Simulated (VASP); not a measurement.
# WSe2 in VASP: single point with PBEsol+D4

Aim: the single point of WSe2 with PBEsol+D4.

Program: VASP 6.6.1. These are calculated values, not measurements. Logs are shortened: lines on timing, memory, paths and dates and some standing lists are left out, and cuts for length are marked.

### 1 The cell of the first run

The cell holds a sheet with vacuum, 3 atoms: a = 3.250 Å, b = 3.250 Å, c = 30.520 Å, α = 90.00°, β = 90.00°, γ = 120.00°.

### 2 Single point, PBEsol+D4

File INCAR:

```
SYSTEM = WSe2
ALGO = Normal
DIPOL = 0.5 0.5 0.284
EDIFF = 1E-6
ENCUT = 400
GGA = PS
GGA_COMPAT = .FALSE.
IDIPOL = 3
ISIF = 2
ISMEAR = 0
IVDW = 13
LASPH = .TRUE.
LCHARG = .FALSE.
LDIPOL = .TRUE.
LREAL = .FALSE.
LWAVE = .FALSE.
NBANDS = 20
NELM = 120
NELMDL = -8
PREC = Accurate
SIGMA = 0.03
```

File KPOINTS:

```
k-points
0
G
  12 12 1
  0 0 0
```

File POSCAR:

```
WSe2
1.0
    3.2499140934      0.0000000000      0.0000000000
   -1.6249570467      2.8145081650      0.0000000000
    0.0000000000      0.0000000000     30.5199999966
Se W
2 1
Direct
    0.6666666667      0.3333333333      0.2294236779
    0.6666666667      0.3333333333      0.3393836616
    0.3333333333      0.6666666667      0.2844036698
```

Potentials or basis: VASP PAW PBE potentials, release 64 (Se, W_sv).

On the command line:

```bash
$ cat potpaw_PBE.64/Se/POTCAR potpaw_PBE.64/W_sv/POTCAR > POTCAR
$ mpirun -np 1 vasp_std > vasp.out
```

OUTCAR:

```text
SYSTEM = WSe2
   EDIFF = 1E-6
   ENCUT = 400
   GGA = PS
   ISIF = 2
   ISMEAR = 0
   IVDW = 13
   LASPH = .TRUE.
   LREAL = .FALSE.
   NELM = 120
   NELMDL = -8
   PREC = Accurate

 ion  position               nearest neighbor table
   1  0.667  0.333  0.229-   3 2.52   3 2.52   3 2.52
   2  0.667  0.333  0.339-   3 2.52   3 2.52   3 2.52
   3  0.333  0.667  0.284-   2 2.52   2 2.52   2 2.52   1 2.52   1 2.52   1 2.52

  LATTYP: Found a hexagonal cell.
 ALAT       =     3.2499140934
 C/A-ratio  =     9.3910174606

  Lattice vectors:

 A1 = (   3.2499140934,   0.0000000000,   0.0000000000)
 A2 = (  -1.6249570467,   2.8145081650,   0.0000000000)
 A3 = (   0.0000000000,   0.0000000000,  30.5199999966)

Analysis of symmetry for initial positions (statically):
=====================================================================
 Subroutine PRICEL returns:
 Original cell was already a primitive cell.

 Routine SETGRP: Setting up the symmetry group for a
 hexagonal supercell.

 Subroutine GETGRP returns: Found 12 space group operations
 (whereof  6 operations were pure point group operations)
 out of a pool of 24 trial point group operations.

The static configuration has the point symmetry C_3v.
 The point group associated with its full space group is D_3h.

Analysis of symmetry for dynamics (positions and initial velocities):
=====================================================================
 Subroutine PRICEL returns:
 Original cell was already a primitive cell.

 Routine SETGRP: Setting up the symmetry group for a
 hexagonal supercell.

 Subroutine GETGRP returns: Found 12 space group operations
 (whereof  6 operations were pure point group operations)
 out of a pool of 24 trial point group operations.

The dynamic configuration has the point symmetry C_3v.
 The point group associated with its full space group is D_3h.

 Subroutine INISYM returns: Found 12 space group operations
 (whereof  6 operations are pure point group operations),
 and found     1 'primitive' translations

----------------------------------------------------------------------------------------

                                     Primitive cell

  volume of cell :     279.1637

  direct lattice vectors                    reciprocal lattice vectors
     3.249914093  0.000000000  0.000000000     0.307700441  0.177650932  0.000000000
    -1.624957047  2.814508165  0.000000000     0.000000000  0.355301865  0.000000000
     0.000000000  0.000000000 30.519999997     0.000000000  0.000000000  0.032765400

  length of vectors
     3.249914093  3.249914093 30.519999997     0.355301865  0.355301865  0.032765400

  position of ions in fractional coordinates (direct lattice)
     0.666666667  0.333333333  0.229423678
     0.666666667  0.333333333  0.339383662
     0.333333333  0.666666667  0.284403670

  ion indices of the primitive-cell ions
   primitive index   ion index
                 1           1
                 2           2
                 3           3

----------------------------------------------------------------------------------------

 KPOINTS: k-points

Automatic generation of k-mesh.
 Grid dimensions read from file:
 generate k-points for:   12   12    1

 Generating k-lattice:

  Cartesian coordinates                     Fractional coordinates (reciprocal lattice)
     0.025641703  0.014804244  0.000000000     0.083333333  0.000000000  0.000000000
     0.000000000  0.029608489  0.000000000     0.000000000  0.083333333  0.000000000
     0.000000000  0.000000000  0.032765400     0.000000000  0.000000000  1.000000000

  Length of vectors
     0.029608489  0.029608489  0.032765400

  Shift w.r.t. Gamma in fractional coordinates (k-lattice)
     0.000000000  0.000000000  0.000000000

 Subroutine IBZKPT returns following result:
 ===========================================

 Found     19 irreducible k-points:

 Following reciprocal coordinates:
            Coordinates               Weight
  0.000000  0.000000  0.000000      1.000000
  0.083333  0.000000  0.000000      6.000000
  0.166667 -0.000000  0.000000      6.000000
  0.250000  0.000000  0.000000      6.000000
  0.333333 -0.000000  0.000000      6.000000
  0.416667  0.000000  0.000000      6.000000
[... 11 lines left out ...]
  0.333333  0.250000  0.000000     12.000000
  0.333333  0.333333  0.000000      2.000000
   k-points           NKPTS =     19   k-points in BZ     NKDIM =     19   number of bands    NBANDS=     20
   number of dos      NEDOS =    301   number of ions     NIONS =      3
   total plane-waves  NPLWV = 115200
   dimension x,y,z NGX =    24 NGY =   24 NGZ =  200
   dimension x,y,z NGXF=    48 NGYF=   48 NGZF=  400
   ions per type =               2   1
   NGX,Y,Z   is equivalent  to a cutoff of  12.28, 12.28, 10.89 a.u.
   NGXF,Y,Z  is equivalent  to a cutoff of  24.55, 24.55, 21.79 a.u.
 SYSTEM =  WSe2
   PREC   = accura    normal or accurate (medium, high low for compatibility)
   ISTART =      0    job   : 0-new  1-cont  2-samecut
   ICHARG =      2    charge: 1-file 2-atom 10-const
   ISPIN  =      1    spin polarized calculation?
   LNONCOLLINEAR =      F non collinear calculations
   LSORBIT =      F    spin-orbit coupling
   LASPH  =      T    aspherical Exc in radial PAW
   ENCUT  =  400.0 eV  29.40 Ry    5.42 a.u.   5.30  5.30 49.77*2*pi/ulx,y,z
   NELM   =    120;   NELMIN=  2; NELMDL= -8     # of ELM steps
   EDIFF  = 0.1E-05   stopping-criterion for ELM
   LREAL  =      F    real-space projection
   EDIFFG = 0.1E-04   stopping-criterion for IOM
   NSW    =      0    number of steps for IOM
   IBRION =     -1    ionic relax: 0-MD 1-quasi-New 2-CG
   NFREE  =      0    steps in history (QN), initial steepest desc. (CG)
   ISIF   =      2    stress and relaxation
   ISYM   =      2    0-nonsym 1-usesym 2-fastsym
   POTIM  = 0.5000    time-step for ionic-motion
   TEBEG  =    0.0;   TEEND  =   0.0 temperature during run
   PSTRESS=    0.0 pullay stress
   NELECT =      26.0000    total number of electrons
   NUPDOWN=      -1.0000    fix difference up-down
   EMIN   =  10.00;   EMAX   =-10.00  energy-range for DOS
   EFERMI =   0.00;   METHOD = LEGACY
   ISMEAR =     0;   SIGMA  =   0.03  broadening in eV -4-tet -1-fermi 0-gaus
   EFERMI_NEDOS =   21; number of points for ismear=-14 and -15
   IALGO  =     38    algorithm
   IMIX   =      4    mixing-type and parameters
     AMIX     =   0.40;   BMIX     =  1.00
     AMIX_MAG =   1.60;   BMIX_MAG =  1.00
  volume/ion in A,a.u.               =      93.05       627.96
  Fermi-wavevector in a.u.,A,eV,Ry     =   0.742072  1.402314  7.492341  0.550672
  Thomas-Fermi vector in A             =   1.836864
   LORBIT       =      0    0 simple, 1 ext, 2 COOP (PROOUT), +10 PAW based schemes
   GGA     = PS    functional components
   LHFCALC =     F    Hartree Fock is set to
   AEXX    =    0.0000 exact exchange contribution
   IVDW    =    13    specifies the selected vdW correction
   LEPSILON=     F    determine dielectric tensor
   LRPA    =     F    only Hartree local field effects (RPA)
 non-spin polarized calculation
 Gauss-broadening in eV      SIGMA  =   0.03
  energy-cutoff  :      400.00
  volume of cell :      279.16
 maximum number of plane-waves:      5105
 NGX is ok and might be reduce to    24

 dipolmoment           0.000000      0.000000     -0.000017 electrons x Angstroem

 number of electron      26.0000002 magnetization

 dipolmoment           0.000000      0.000000      0.000004 electrons x Angstroem

 Free energy of the ion-electron system (eV)
  ---------------------------------------------------
  ext. energy  EPLUGINS =         0.00000000
  ---------------------------------------------------
  free energy    TOTEN  =       -23.22936509 eV

  energy without entropy =      -23.22936509  energy(sigma->0) =      -23.22936509

 E-fermi :  -2.5358     XC(G=0):  -2.6842

 val. band max:       -2.7365546424   @ k =   0.3333   0.3333   0.0000
 cond. band min:      -1.0737956878   @ k =   0.1667   0.1667   0.0000
 fundamental gap:      1.6627589546
 Fermi energy:        -2.5357529625

 k-point     1 :       0.0000    0.0000    0.0000
  band No.  band energies     occupation
      1     -76.6562      2.00000
      2     -40.9375      2.00000
      3     -40.7656      2.00000
      4     -40.7656      2.00000
      5     -17.7063      2.00000
      6     -16.4053      2.00000
[... 12 lines left out ...]
     19       2.0684      0.00000
     20       2.4058      0.00000

 k-point     2 :       0.0833    0.0000    0.0000
  band No.  band energies     occupation
      1     -76.6553      2.00000
      2     -40.9340      2.00000
      3     -40.7839      2.00000
      4     -40.7698      2.00000
      5     -17.5952      2.00000
      6     -16.3490      2.00000
[... 12 lines left out ...]
     19       2.2103      0.00000
     20       2.5662      0.00000

 k-point     3 :       0.1667   -0.0000    0.0000
  band No.  band energies     occupation
      1     -76.6530      2.00000
      2     -40.9244      2.00000
      3     -40.8335      2.00000
      4     -40.7815      2.00000
      5     -17.2760      2.00000
      6     -16.1876      2.00000
[... 12 lines left out ...]
     19       2.6126      0.00000
     20       2.9734      0.00000

 k-point     4 :       0.2500    0.0000    0.0000
  band No.  band energies     occupation
      1     -76.6499      2.00000
      2     -40.9113      2.00000
      3     -40.9005      2.00000
      4     -40.7973      2.00000
      5     -16.7939      2.00000
      6     -15.9461      2.00000
[... 12 lines left out ...]
     19       3.2384      0.00000
     20       3.6151      0.00000

 k-point     5 :       0.3333   -0.0000    0.0000
  band No.  band energies     occupation
      1     -76.6468      2.00000
      2     -40.9668      2.00000
      3     -40.8981      2.00000
      4     -40.8130      2.00000
      5     -16.2350      2.00000
      6     -15.6737      2.00000
[... 12 lines left out ...]
     19       3.9513      0.00000
     20       3.9816      0.00000

 k-point     6 :       0.4167    0.0000    0.0000
  band No.  band energies     occupation
      1     -76.6445      2.00000
      2     -41.0148      2.00000
      3     -40.8885      2.00000
      4     -40.8246      2.00000
      5     -15.7495      2.00000
      6     -15.4480      2.00000
[... 12 lines left out ...]
     19       4.1994      0.00000
     20       4.2604      0.00000

 k-point     7 :       0.5000    0.0000    0.0000
  band No.  band energies     occupation
      1     -76.6437      2.00000
      2     -41.0323      2.00000
      3     -40.8849      2.00000
      4     -40.8288      2.00000
      5     -15.5475      2.00000
      6     -15.3584      2.00000
[... 12 lines left out ...]
     19       4.3477      0.00000
     20       4.4387      0.00000
[... 162 lines left out ...]
 k-point    15 :       0.3333    0.1667    0.0000
  band No.  band energies     occupation
      1     -76.6437      2.00000
      2     -40.9989      2.00000
      3     -40.8849      2.00000
      4     -40.8631      2.00000
      5     -15.5821      2.00000
      6     -15.3526      2.00000
[... 12 lines left out ...]
     19       4.8962      0.00000
     20       5.1415      0.00000

 k-point    16 :       0.4167    0.1667    0.0000
  band No.  band energies     occupation
      1     -76.6429      2.00000
      2     -41.0105      2.00000
      3     -40.8819      2.00000
      4     -40.8704      2.00000
      5     -15.4043      2.00000
      6     -15.2700      2.00000
[... 12 lines left out ...]
     19       5.3383      0.00000
     20       5.6402      0.00000

 k-point    17 :       0.2500    0.2500    0.0000
  band No.  band energies     occupation
      1     -76.6437      2.00000
      2     -40.9831      2.00000
      3     -40.8849      2.00000
      4     -40.8792      2.00000
      5     -15.5933      2.00000
      6     -15.3507      2.00000
[... 12 lines left out ...]
     19       4.7585      0.00000
     20       5.1542      0.00000

 k-point    18 :       0.3333    0.2500    0.0000
  band No.  band energies     occupation
      1     -76.6425      2.00000
      2     -40.9864      2.00000
      3     -40.9060      2.00000
      4     -40.8801      2.00000
      5     -15.3212      2.00000
      6     -15.2166      2.00000
[... 12 lines left out ...]
     19       4.4711      0.00000
     20       5.7471      0.00000

 k-point    19 :       0.3333    0.3333    0.0000
  band No.  band energies     occupation
      1     -76.6421      2.00000
      2     -40.9654      2.00000
      3     -40.9382      2.00000
      4     -40.8784      2.00000
      5     -15.2230      2.00000
      6     -15.1637      2.00000
[... 12 lines left out ...]
     19       3.8583      0.00000
     20       5.9830      0.00000

------------------------ aborting loop because EDIFF is reached ----------------------------------------

 vacuum level on the upper side and lower side of the slab       (xc-potential included)        -0.008        -0.009

  DFT-D4 for vdW energy calculation

  Edisp (eV):   -0.58293

  FORCE on cell =-STRESS in cart. coord.  units (eV):
  Direction    XX          YY          ZZ          XY          YZ          ZX
  --------------------------------------------------------------------------------------
  -------------------------------------------------------------------------------------
  Total       0.13002     0.13002     0.18890     0.00000     0.00000    -0.00000
  in kB       0.74623     0.74623     1.08412     0.00000     0.00000    -0.00000
  external pressure =        0.86 kB  Pullay stress =        0.00 kB

 VOLUME and BASIS-vectors are now :
 -----------------------------------------------------------------------------
  energy-cutoff  :      400.00
  volume of cell :      279.16
      direct lattice vectors                 reciprocal lattice vectors
     3.249914093  0.000000000  0.000000000     0.307700441  0.177650932  0.000000000
    -1.624957047  2.814508165  0.000000000     0.000000000  0.355301865  0.000000000
     0.000000000  0.000000000 30.519999997     0.000000000  0.000000000  0.032765400

 POSITION                                       TOTAL-FORCE (eV/Angst)
 -----------------------------------------------------------------------------------
      1.62496      0.93817      7.00201         0.000000      0.000000     -0.061851
      1.62496      0.93817     10.35799         0.000000      0.000000      0.061851
     -0.00000      1.87634      8.68000        -0.000000     -0.000000      0.000000
 -----------------------------------------------------------------------------------
    total drift:                                0.000000     -0.000000      0.000193

  FREE ENERGIE OF THE ION-ELECTRON SYSTEM (eV)
  ---------------------------------------------------
  free  energy   TOTEN  =       -23.8122994798 eV

  energy  without entropy=      -23.8122994798  energy(sigma->0) =      -23.81229948

 vacuum level on the upper side and lower side of the slab         2.372         2.372
```

It took 100 s on 1 thread of Intel Xeon 8481C, shared host; peak memory 0.36 GiB.

Results:

```
Free energy                : -23.8123 eV
Largest force              : 0.062 eV/Å
Band gap on the k mesh     : 1.66 eV (least direct gap 1.77 eV)
Dispersion energy per atom : -0.194 eV
```

Forces in eV/Å, atoms in the order of the input:
```
Se   0.000  0.000 -0.062
Se   0.000  0.000  0.062
W    0.000  0.000  0.000
```

Levels at points of the mesh, in eV from the valence-band top:
```tsv
k point	band 9	band 10	band 11	band 12	band 13	band 14	band 15	band 16	band 17	band 18
(0.00, 0.00, 0.00)	-2.31	-2.31	-1.13	-1.13	-0.48	3.12	3.12	3.31	3.31	4.43
(0.50, 0.00, 0.00)	-4.28	-2.99	-2.24	-1.04	-0.79	2.61	2.90	3.78	4.52	4.57
```

Caveat: the PAW data sets were made with another functional, which shifts forces and pressure a little; spin-orbit coupling is left out, which moves the levels of the heavy elements.
